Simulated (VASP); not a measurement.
# Zr (P-1) in VASP: single point with PBE

Aim: the single point of Zr with PBE.

Program: VASP 6.6.1. These are calculated values, not measurements. Logs are shortened: lines on timing, memory, paths and dates and some standing lists are left out, and cuts for length are marked.

### Step 1. The cell of the first run

The typed cell holds 2 atoms: a = 3.495 Å, b = 3.198 Å, c = 5.159 Å, α = 93.54°, β = 86.29°, γ = 119.31°.

### Step 2. Single point, PBE

INCAR

```
SYSTEM = Zr
ALGO = Normal ; EDIFF = 1E-6
ENCUT = 500 ; GGA = PE
GGA_COMPAT = .FALSE. ; ISIF = 2
ISMEAR = 0 ; LASPH = .TRUE.
LCHARG = .FALSE. ; LREAL = .FALSE.
LWAVE = .FALSE. ; NBANDS = 19
NELM = 120 ; PREC = Accurate
SIGMA = 0.15
```

KPOINTS

```
k-points
0
G
  12 12 8
  0 0 0
```

POSCAR

```
Zr
1.0
    3.4919173180      0.1101683412      0.1095729286
   -1.6505500768      2.7375206702     -0.0987017447
    0.1752033424     -0.0810819429      5.1556774715
Zr
2
Direct
    0.3139432914      0.6472708311      0.2505061422
    0.6860567086      0.3527291689      0.7494938578
```

Potentials or basis: VASP PAW PBE potentials, release 64 (Zr_sv).

Launch:

```bash
> cat potpaw_PBE.64/Zr_sv/POTCAR > POTCAR
> mpirun -np 1 vasp_std > vasp.out
```

OUTCAR:

```text
SYSTEM = Zr
   EDIFF = 1E-6
   ENCUT = 500
   GGA = PE
   ISIF = 2
   ISMEAR = 0
   LASPH = .TRUE.
   LREAL = .FALSE.
   NELM = 120
   PREC = Accurate

 ion  position               nearest neighbor table
   1  0.314  0.647  0.251-   2 3.12   2 3.14   2 3.20   2 3.29   2 3.30   2 3.34
   2  0.686  0.353  0.749-   1 3.12   1 3.14   1 3.20   1 3.29   1 3.30   1 3.34

  LATTYP: Found a triclinic cell.
 ALAT       =     3.3911774069
 B/A-ratio  =     2.2765543116
 C/A-ratio  =     1.0307253835
 COS(alpha) =     0.0038622084
 COS(beta)  =     0.5690183566
 COS(gamma) =     0.6152496421

  Lattice vectors:

 A1 = (  -1.8413672412,  -2.8476890114,  -0.0108711839)
 A2 = (  -0.0156138220,  -5.6662916245,   5.2435080323)
 A3 = (  -3.4919173180,  -0.1101683412,  -0.1095729286)

Analysis of symmetry for initial positions (statically):
=====================================================================
 Subroutine PRICEL returns:
 Original cell was already a primitive cell.

 Routine SETGRP: Setting up the symmetry group for a
 triclinic supercell.

 Subroutine GETGRP returns: Found  2 space group operations
 (whereof  2 operations were pure point group operations)
 out of a pool of  2 trial point group operations.

The static configuration has the point symmetry S_2 .

Analysis of symmetry for dynamics (positions and initial velocities):
=====================================================================
 Subroutine PRICEL returns:
 Original cell was already a primitive cell.

 Routine SETGRP: Setting up the symmetry group for a
 triclinic supercell.

 Subroutine GETGRP returns: Found  2 space group operations
 (whereof  2 operations were pure point group operations)
 out of a pool of  2 trial point group operations.

The dynamic configuration has the point symmetry S_2 .

 Subroutine INISYM returns: Found  2 space group operations
 (whereof  2 operations are pure point group operations),
 and found     1 'primitive' translations

----------------------------------------------------------------------------------------

                                     Primitive cell

  volume of cell :      50.1539

  direct lattice vectors                    reciprocal lattice vectors
     3.491917318  0.110168341  0.109572929     0.281249782  0.169327063 -0.006894639
    -1.650550077  2.737520670 -0.098701745    -0.011502135  0.358576409  0.006030107
     0.175203342 -0.081081943  5.155677471    -0.006197564  0.003266002  0.194222903

  length of vectors
     3.495372633  3.198136490  5.159290715     0.328360519  0.358811514  0.194349203

  position of ions in fractional coordinates (direct lattice)
     0.313943291  0.647270831  0.250506142
     0.686056709  0.352729169  0.749493858

  ion indices of the primitive-cell ions
   primitive index   ion index
                 1           1
                 2           2

----------------------------------------------------------------------------------------

 KPOINTS: k-points

Automatic generation of k-mesh.
 Grid dimensions read from file:
 generate k-points for:   12   12    8

 Generating k-lattice:

  Cartesian coordinates                     Fractional coordinates (reciprocal lattice)
     0.023437482  0.014110589 -0.000574553     0.083333333  0.000000000  0.000000000
    -0.000958511  0.029881367  0.000502509    -0.000000000  0.083333333  0.000000000
    -0.000774696  0.000408250  0.024277863     0.000000000  0.000000000  0.125000000

  Length of vectors
     0.027363377  0.029900959  0.024293650

  Shift w.r.t. Gamma in fractional coordinates (k-lattice)
     0.000000000  0.000000000  0.000000000

 Subroutine IBZKPT returns following result:
 ===========================================

 Found    580 irreducible k-points:

 Following reciprocal coordinates:
            Coordinates               Weight
  0.000000  0.000000  0.000000      1.000000
  0.083333 -0.000000  0.000000      2.000000
  0.166667  0.000000  0.000000      2.000000
  0.250000  0.000000  0.000000      2.000000
  0.333333  0.000000  0.000000      2.000000
  0.416667  0.000000  0.000000      2.000000
[... 16 lines left out ...]
  0.250000  0.166667  0.000000      2.000000
  0.333333  0.166667  0.000000      2.000000
 [... further k-points ...]
   k-points           NKPTS =    580   k-points in BZ     NKDIM =    580   number of bands    NBANDS=     19
   number of dos      NEDOS =    301   number of ions     NIONS =      2
   total plane-waves  NPLWV =  26880
   dimension x,y,z NGX =    28 NGY =   24 NGZ =   40
   dimension x,y,z NGXF=    56 NGYF=   48 NGZF=   80
   ions per type =               2
   NGX,Y,Z   is equivalent  to a cutoff of  13.32, 12.48, 12.89 a.u.
   NGXF,Y,Z  is equivalent  to a cutoff of  26.63, 24.95, 25.78 a.u.
 SYSTEM =  Zr
   PREC   = accura    normal or accurate (medium, high low for compatibility)
   ISTART =      0    job   : 0-new  1-cont  2-samecut
   ICHARG =      2    charge: 1-file 2-atom 10-const
   ISPIN  =      1    spin polarized calculation?
   LNONCOLLINEAR =      F non collinear calculations
   LSORBIT =      F    spin-orbit coupling
   LASPH  =      T    aspherical Exc in radial PAW
   ENCUT  =  500.0 eV  36.75 Ry    6.06 a.u.   6.37  5.83  9.41*2*pi/ulx,y,z
   NELM   =    120;   NELMIN=  2; NELMDL= -5     # of ELM steps
   EDIFF  = 0.1E-05   stopping-criterion for ELM
   LREAL  =      F    real-space projection
   EDIFFG = 0.1E-04   stopping-criterion for IOM
   NSW    =      0    number of steps for IOM
   IBRION =     -1    ionic relax: 0-MD 1-quasi-New 2-CG
   NFREE  =      0    steps in history (QN), initial steepest desc. (CG)
   ISIF   =      2    stress and relaxation
   ISYM   =      2    0-nonsym 1-usesym 2-fastsym
   POTIM  = 0.5000    time-step for ionic-motion
   TEBEG  =    0.0;   TEEND  =   0.0 temperature during run
   PSTRESS=    0.0 pullay stress
   NELECT =      24.0000    total number of electrons
   NUPDOWN=      -1.0000    fix difference up-down
   EMIN   =  10.00;   EMAX   =-10.00  energy-range for DOS
   EFERMI =   0.00;   METHOD = LEGACY
   ISMEAR =     0;   SIGMA  =   0.15  broadening in eV -4-tet -1-fermi 0-gaus
   EFERMI_NEDOS =   21; number of points for ismear=-14 and -15
   IALGO  =     38    algorithm
   IMIX   =      4    mixing-type and parameters
     AMIX     =   0.40;   BMIX     =  1.00
     AMIX_MAG =   1.60;   BMIX_MAG =  1.00
  volume/ion in A,a.u.               =      25.08       169.23
  Fermi-wavevector in a.u.,A,eV,Ry     =   1.280492  2.419780 22.308943  1.639661
  Thomas-Fermi vector in A             =   2.412917
   LORBIT       =      0    0 simple, 1 ext, 2 COOP (PROOUT), +10 PAW based schemes
   GGA     = PE    functional components
   LHFCALC =     F    Hartree Fock is set to
   AEXX    =    0.0000 exact exchange contribution
   IVDW    =     0    specifies the selected vdW correction
   LEPSILON=     F    determine dielectric tensor
   LRPA    =     F    only Hartree local field effects (RPA)
 non-spin polarized calculation
 Gauss-broadening in eV      SIGMA  =   0.15
  energy-cutoff  :      500.00
  volume of cell :       50.15
 maximum number of plane-waves:      1290
 NGX is ok and might be reduce to    28

 number of electron      24.0000000 magnetization

 Free energy of the ion-electron system (eV)
  ---------------------------------------------------
  ext. energy  EPLUGINS =         0.00000000
  ---------------------------------------------------
  free energy    TOTEN  =       -16.91098297 eV

  energy without entropy =      -16.88332002  energy(sigma->0) =      -16.89715149

 E-fermi :   8.0757     XC(G=0): -10.7442

 val. band max:        8.0750950469   @ k =   0.2500   0.3333   0.5000
 cond. band min:       8.0787346110   @ k =  -0.2500  -0.3333   0.3750
 fundamental gap:      0.0036395641
 Fermi energy:         8.0757090906

 k-point     1 :       0.0000    0.0000    0.0000
  band No.  band energies     occupation
      1     -40.8066      2.00000
      2     -40.6752      2.00000
      3     -19.2424      2.00000
      4     -18.6150      2.00000
      5     -18.4690      2.00000
      6     -18.4568      2.00000
[... 11 lines left out ...]
     18      10.5480      0.00000
     19      12.1445      0.00000

 k-point     2 :       0.0833   -0.0000    0.0000
  band No.  band energies     occupation
      1     -40.8020      2.00000
      2     -40.6747      2.00000
      3     -19.2265      2.00000
      4     -18.6396      2.00000
      5     -18.4837      2.00000
      6     -18.4783      2.00000
[... 11 lines left out ...]
     18      10.5003      0.00000
     19      12.2722      0.00000

 k-point     3 :       0.1667    0.0000    0.0000
  band No.  band energies     occupation
      1     -40.7891      2.00000
      2     -40.6737      2.00000
      3     -19.1807      2.00000
      4     -18.7071      2.00000
      5     -18.5602      2.00000
      6     -18.5014      2.00000
[... 11 lines left out ...]
     18      10.7406      0.00000
     19      12.5266      0.00000

 k-point     4 :       0.2500    0.0000    0.0000
  band No.  band energies     occupation
      1     -40.7704      2.00000
      2     -40.6734      2.00000
      3     -19.1107      2.00000
      4     -18.7991      2.00000
      5     -18.6650      2.00000
      6     -18.5306      2.00000
[... 407 lines left out ...]
     18      11.6005      0.00000
     19      12.7016      0.00000

 k-point    23 :       0.2500    0.1667    0.0000
  band No.  band energies     occupation
      1     -40.7336      2.00000
      2     -40.6672      2.00000
      3     -19.0034      2.00000
      4     -18.8660      2.00000
      5     -18.8149      2.00000
      6     -18.6298      2.00000
[... 11 lines left out ...]
     18      12.4651      0.00000
     19      12.8082      0.00000

 k-point    24 :       0.3333    0.1667    0.0000
  band No.  band energies     occupation
      1     -40.7163      2.00000
      2     -40.6737      2.00000
      3     -18.9682      2.00000
      4     -18.8795      2.00000
      5     -18.8383      2.00000
      6     -18.6646      2.00000
[... 11 lines left out ...]
     18      12.8702      0.00000
     19      13.3694      0.00000

 [... further k-points ...]

------------------------ aborting loop because EDIFF is reached ----------------------------------------

  FORCE on cell =-STRESS in cart. coord.  units (eV):
  Direction    XX          YY          ZZ          XY          YZ          ZX
  --------------------------------------------------------------------------------------
  -------------------------------------------------------------------------------------
  Total       -2.3796055     -1.4267071     -1.5807778     -0.7638375      0.3439249     -0.4676608
  in kB      -76.0170354    -45.5764793    -50.4983033    -24.4009597     10.9867578    -14.9395282
  external PRESSURE =     -57.3639394 kB  Pullay stress =       0.0000000 kB

 VOLUME and BASIS-vectors are now :
 -----------------------------------------------------------------------------
  energy-cutoff  :      500.00
  volume of cell :       50.15
      direct lattice vectors                 reciprocal lattice vectors
     3.491917318  0.110168341  0.109572929     0.281249782  0.169327063 -0.006894639
    -1.650550077  2.737520670 -0.098701745    -0.011502135  0.358576409  0.006030107
     0.175203342 -0.081081943  5.155677471    -0.006197564  0.003266002  0.194222903

 POSITION                                       TOTAL-FORCE (eV/Angst)
 -----------------------------------------------------------------------------------
      0.07180      1.78619      1.26204        -0.000422      0.001364     -0.002625
      1.94477      0.98041      3.90451         0.000422     -0.001364      0.002625
 -----------------------------------------------------------------------------------
    total drift:                                0.000000     -0.000000     -0.000000

  FREE ENERGIE OF THE ION-ELECTRON SYSTEM (eV)
  ---------------------------------------------------
  free  energy   TOTEN  =       -16.9109829651 eV

  energy  without entropy=      -16.8833200248  energy(sigma->0) =      -16.89715149
```

It took 4 min on 1 thread of Oxide Virtual Turin-like, shared host; peak memory 0.47 GiB.

What came out:

| Item | Value |
| --- | --- |
| Free energy | -16.9110 eV |
| Pressure | -5.7 GPa |
| Band gap on the k mesh | zero (bands 12 and 13 overlap by 1.15 eV) |

Forces in eV/Å, atoms in the order of the input:
```
Zr   0.000  0.001 -0.003
Zr   0.000 -0.001  0.003
```

Stress tensor (GPa, compression positive):
```
-7.60 -2.44 -1.49
-2.44 -4.56  1.10
-1.49  1.10 -5.05
```

Levels at points of the mesh, in eV from the Fermi level:
```csv
k point,band 8,band 9,band 10,band 11,band 12,band 13,band 14,band 15,band 16,band 17
"(0.00, 0.00, 0.00)",-26.43,-5.39,-2.69,0.12,0.82,1.23,1.33,1.70,1.77,2.21
"(0.50, 0.00, 0.00)",-26.47,-2.30,-2.18,-1.55,-0.70,0.41,0.82,1.52,4.18,4.70
"(0.00, 0.50, 0.00)",-26.57,-2.35,-2.23,-1.93,-0.09,0.05,1.39,2.24,4.54,4.66
"(0.50, 0.50, 0.00)",-26.57,-2.26,-2.16,-1.79,-0.22,0.27,0.96,1.86,4.15,4.39
"(0.00, 0.00, 0.50)",-26.48,-3.69,-3.69,0.07,0.08,0.41,0.43,1.40,1.44,3.13
"(0.50, 0.00, 0.50)",-26.55,-2.69,-2.61,-0.79,-0.75,0.93,1.31,2.56,2.58,4.29
"(0.00, 0.50, 0.50)",-26.64,-2.43,-2.38,-0.83,-0.62,1.57,1.57,1.81,1.93,4.48
"(0.50, 0.50, 0.50)",-26.56,-2.57,-2.47,-0.81,-0.55,1.21,1.77,2.07,2.15,4.00
```

Caveat: the cell stands under tension.
